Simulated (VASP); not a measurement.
## Fe: single point with PBEsol

Crystal: Fe.

```
CELL_PARAMETERS angstrom
0.00000 2.40172 2.40172
2.40172 0.00000 2.40172
2.40172 2.40172 0.00000
ATOMIC_POSITIONS crystal
Fe 0.50000 0.50000 0.50000
Fe 0.75000 0.75000 0.75000
```

```json
{"Program": "VASP 6.6.1", "Task": "single point", "Functional": "PBEsol", "Potentials or basis": "VASP PAW PBE potentials, release 64 (Fe)", "Cutoff": "600 eV", "k mesh": "6 × 6 × 6", "Occupations": "gaussian, width 0.1 eV", "Spin": "no spin polarisation", "Dipole correction": "no", "Further INCAR settings": "ALGO = Normal; EDIFF = 1e-06; NBANDS = 15"}
```

The pressure is -1.7 GPa. The band gap on the k mesh is zero (band 8 reaches 4.08 eV, above the bottom of band 9 at 3.37 eV).

Levels at points of the mesh, in eV from the Fermi level:
```tsv
k point	band 6	band 7	band 8	band 9	band 10	band 11
(0.00, 0.00, 0.00)	-2.57	-0.42	-0.42	-0.42	1.32	1.32
(0.50, 0.00, 0.00)	-2.59	-1.13	0.19	0.19	1.05	1.05
(0.50, 0.50, 0.00)	-1.40	-0.78	-0.78	1.26	1.26	2.85
```

It took 10 s on 1 thread of Intel(R) Xeon(R) Platinum 8488C (Sapphire Rapids), on a shared host, peak memory 0.15 GiB.

Caveat: the k points lie up to 0.38 Å⁻¹ apart; the PAW data sets were made with another functional, which shifts forces and pressure a little; the run has no spin polarisation. Spin polarisation is off, so any magnetic state and its effect on volume and gap are missing.
